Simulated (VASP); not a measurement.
# BAs (F-43m) in VASP: settings compared, part 2 of 2

VASP 6.6.1. The steps go on from the part before.

## (3) Single point, LDA, collinear spin

Contents of INCAR:

```
PREC = Accurate ; ENCUT = 520
EDIFF = 1E-6 ; ISMEAR = -1
SIGMA = 0.1 ; LREAL = False
LASPH = True ; NELM = 150
ALGO = Normal ; ISIF = 2
LWAVE = False ; LCHARG = True
ISPIN = 2 ; MAGMOM = 0.5 -0.5 0.5 -0.5 0 0 0 0
LORBIT = 11 ; LELF = True
LVHAR = True ; NBANDS = 30
```

Contents of KPOINTS:

```
regular mesh
0
Gamma
  6 6 6
```

Contents of POSCAR:

```
BAs
1.0
    4.7770000000      0.0000000000      0.0000000000
    0.0000000000      4.7770000000      0.0000000000
    0.0000000000      0.0000000000      4.7770000000
As B
4 4
Direct
    0.2500000000      0.2500000000      0.2500000000
    0.2500000000      0.7500000000      0.7500000000
    0.7500000000      0.7500000000      0.2500000000
    0.7500000000      0.2500000000      0.7500000000
    0.0000000000      0.0000000000      0.0000000000
    0.0000000000      0.5000000000      0.5000000000
    0.5000000000      0.0000000000      0.5000000000
    0.5000000000      0.5000000000      0.0000000000
```

Potentials or basis: VASP PAW LDA potentials, release 64 (As, B).

Started as:

```console
> cat potpaw_LDA.64/As/POTCAR potpaw_LDA.64/B/POTCAR > POTCAR
> mpirun -np 1 vasp_std > vasp.out
```

Wall time 3.8 min (1 thread of Intel Xeon Platinum 8259CL at 2.50GHz (Skylake/Cascade Lake), shared host); peak memory 0.3 GiB.

Results (log left out):

```
Free energy                                           : -51.6846 eV
Pressure                                              : -3.1 GPa
Band gap on the k mesh                                : 1.13 eV
Net moment                                            : 0.00 μB per cell
Valence electrons inside the program's atomic spheres : As 2.94; B 1.83
```

Levels at points of the mesh, in eV from the valence-band top:
Spin up:
```csv
k point,band 12,band 13,band 14,band 15,band 16,band 17,band 18,band 19,band 20,band 21
"(0.00, 0.00, 0.00)",-4.08,-4.08,0.00,0.00,0.00,1.34,1.34,1.34,1.41,1.41
"(0.50, 0.00, 0.00)",-4.06,-2.70,-2.70,-2.70,-2.70,1.61,1.61,4.47,4.47,5.17
"(0.00, 0.00, 0.50)",-4.06,-2.70,-2.70,-2.70,-2.70,1.61,1.61,4.47,4.47,5.17
"(0.50, 0.50, 0.00)",-5.09,-1.96,-1.96,-1.96,-1.96,3.47,3.47,3.47,3.47,6.07
"(0.00, 0.50, 0.50)",-5.09,-1.96,-1.96,-1.96,-1.96,3.47,3.47,3.47,3.47,6.07
"(0.50, 0.50, 0.50)",-1.82,-1.82,-1.82,-1.82,-1.82,2.69,2.69,2.69,2.69,4.75
```
Spin down:
```
           k point  band 12  band 13  band 14  band 15  band 16  band 17  band 18  band 19  band 20  band 21
(0.00, 0.00, 0.00)    -4.08    -4.08     0.00     0.00     0.00     1.34     1.34     1.34     1.41     1.41
(0.50, 0.00, 0.00)    -4.06    -2.70    -2.70    -2.70    -2.70     1.61     1.61     4.47     4.47     5.17
(0.00, 0.00, 0.50)    -4.06    -2.70    -2.70    -2.70    -2.70     1.61     1.61     4.47     4.47     5.17
(0.50, 0.50, 0.00)    -5.09    -1.96    -1.96    -1.96    -1.96     3.47     3.47     3.47     3.47     6.07
(0.00, 0.50, 0.50)    -5.09    -1.96    -1.96    -1.96    -1.96     3.47     3.47     3.47     3.47     6.07
(0.50, 0.50, 0.50)    -1.82    -1.82    -1.82    -1.82    -1.82     2.69     2.69     2.69     2.69     4.75
```

Caveat: the cell stands under tension. As with any semilocal functional, this LDA gap is likely too small.

## (4) Single point, r2SCAN (14.17 Å³/atom)

This run uses another cell than the first one, of 14.17 Å³/atom.

Contents of POSCAR:

```
BAs
1.0
    0.0000000000      2.4199312360      2.4199312360
    2.4199312360      0.0000000000      2.4199312360
    2.4199312360      2.4199312360      0.0000000000
As B
1 1
Direct
    0.7500000000      0.7500000000      0.7500000000
    0.0000000000      0.0000000000      0.0000000000
```

Contents of INCAR.step1:

```
PREC = Accurate ; ENCUT = 550
ISMEAR = -1 ; SIGMA = 0.05
LREAL = F ; LASPH = T
NELM = 120 ; NBANDS = 11
GGA = PE ; ALGO = Normal
EDIFF = 1E-5 ; LWAVE = T
LCHARG = F ; GGA_COMPAT = F
```

Contents of INCAR.step2:

```
PREC = Accurate ; ENCUT = 550
EDIFF = 1E-6 ; ISMEAR = -1
SIGMA = 0.05 ; LREAL = F
LASPH = T ; NELM = 120
ALGO = Normal ; ISIF = 2
LWAVE = F ; LCHARG = F
METAGGA = R2SCAN ; LMIXTAU = T
NBANDS = 11 ; ISTART = 1
GGA_COMPAT = F
```

Contents of KPOINTS:

```
Automatic mesh
0
Gamma
  10 10 10
```

Potentials or basis: VASP PAW PBE potentials, release 64 (As, B).

Started as:

```console
> cat potpaw_PBE.64/As/POTCAR potpaw_PBE.64/B/POTCAR > POTCAR
> cp INCAR.step1 INCAR
> mpirun -np 1 vasp_std > vasp.out
> cp INCAR.step2 INCAR
> mpirun -np 1 vasp_std > vasp.out
```

OUTCAR:

```text
PREC = Accurate
   ENCUT = 550
   EDIFF = 1E-6
   ISMEAR = -1
   LREAL = F
   LASPH = T
   NELM = 120
   ISIF = 2
   METAGGA = R2SCAN
   ISTART = 1

 ion  position               nearest neighbor table
   1  0.750  0.750  0.750-   2 2.10   2 2.10   2 2.10   2 2.10
   2  0.000  0.000  0.000-   1 2.10   1 2.10   1 2.10   1 2.10

  LATTYP: Found a face centered cubic cell.
 ALAT       =     4.8398624720

  Lattice vectors:

 A1 = (   0.0000000000,   2.4199312360,   2.4199312360)
[... 522 lines left out ...]
------------------------ aborting loop because EDIFF is reached ----------------------------------------

  FORCE on cell =-STRESS in cart. coord.  units (eV):
  Direction    XX          YY          ZZ          XY          YZ          ZX
  --------------------------------------------------------------------------------------
  -------------------------------------------------------------------------------------
  Total       -0.7809608     -0.7809608     -0.7809608      0.0000000      0.0000000     -0.0000000
  in kB      -44.1469528    -44.1469528    -44.1469528      0.0000000      0.0000000     -0.0000000
  external PRESSURE =     -44.1469528 kB  Pullay stress =       0.0000000 kB

 VOLUME and BASIS-vectors are now :
 -----------------------------------------------------------------------------
  energy-cutoff  :      550.00
  volume of cell :       28.34
      direct lattice vectors                 reciprocal lattice vectors
     0.000000000  2.419931236  2.419931236    -0.206617441  0.206617441  0.206617441
     2.419931236  0.000000000  2.419931236     0.206617441 -0.206617441  0.206617441
     2.419931236  2.419931236  0.000000000     0.206617441  0.206617441 -0.206617441

 POSITION                                       TOTAL-FORCE (eV/Angst)
 -----------------------------------------------------------------------------------
      3.62990      3.62990      3.62990        -0.000000     -0.000000     -0.000000
      0.00000      0.00000      0.00000         0.000000      0.000000      0.000000
 -----------------------------------------------------------------------------------
    total drift:                                0.000000      0.000000      0.000000

  FREE ENERGIE OF THE ION-ELECTRON SYSTEM (eV)
  ---------------------------------------------------
  free  energy   TOTEN  =       -22.2438403227 eV

  energy  without entropy=      -22.2438403129  energy(sigma->0) =      -22.24384032
```

OUTCAR.step1:

```text
PREC = Accurate
   ENCUT = 550
   ISMEAR = -1
   LREAL = F
   LASPH = T
   NELM = 120
[... 555 lines left out ...]
 -----------------------------------------------------------------------------------
      3.62990      3.62990      3.62990         0.000000      0.000000      0.000000
      0.00000      0.00000      0.00000        -0.000000     -0.000000     -0.000000
 -----------------------------------------------------------------------------------
    total drift:                                0.000000      0.000000      0.000000

  FREE ENERGIE OF THE ION-ELECTRON SYSTEM (eV)
  ---------------------------------------------------
  free  energy   TOTEN  =       -11.4116734729 eV

  energy  without entropy=      -11.4116734118  energy(sigma->0) =      -11.41167344
```

Run time: 56 s. Hardware: 1 thread of Intel Xeon Platinum 8488C (Sapphire Rapids), shared host; peak memory 0.17 GiB.

What came out:

- Free energy: -22.2438 eV
- Pressure: -4.4 GPa
- Band gap on the k mesh: 1.41 eV (least direct gap 3.40 eV)

Caveat: the cell stands under tension; the PAW data sets were made with another functional, which shifts forces and pressure a little. A k mesh can miss the band edges.

## (5) Summary

```tsv
level	potentials or basis	spin	cell	k mesh	cutoff (eV)	smearing	grid for exact exchange (PRECFOCK)	share of exact exchange	screening parameter	gap on the mesh (eV)	pressure (GPa)	moment (μB)
HSE06	VASP PAW PBE potentials, release 64 (As, B)	non-collinear, zero start, SOC	a = 3.378 Å, angles 60.0°, 2 atoms, atomic positions A	4 × 4 × 4	520	fermi-dirac 0.05 eV	Normal	0.25	0.2079 1/Å	-	0.0	0.00
LDA	VASP PAW LDA potentials, release 64 (As, B)	collinear	a = 4.777 Å, 8 atoms, atomic positions B	6 × 6 × 6	520	fermi-dirac 0.1 eV	-	-	-	1.13	-3.1	0.00
r2SCAN	VASP PAW PBE potentials, release 64 (As, B)	off	a = 3.422 Å, angles 60.0°, 2 atoms, atomic positions A	10 × 10 × 10	550	fermi-dirac 0.05 eV	-	-	-	1.41	-4.4	-
```

Alike in all rows: task single point.

Caveats: some runs use coarse meshes; the PAW data sets were made with another functional, which shifts forces and pressure a little (at least some runs); the cell stands under tension (at least some runs).

Total energies depend on the potentials used, so only differences within one code and one set of settings carry meaning.
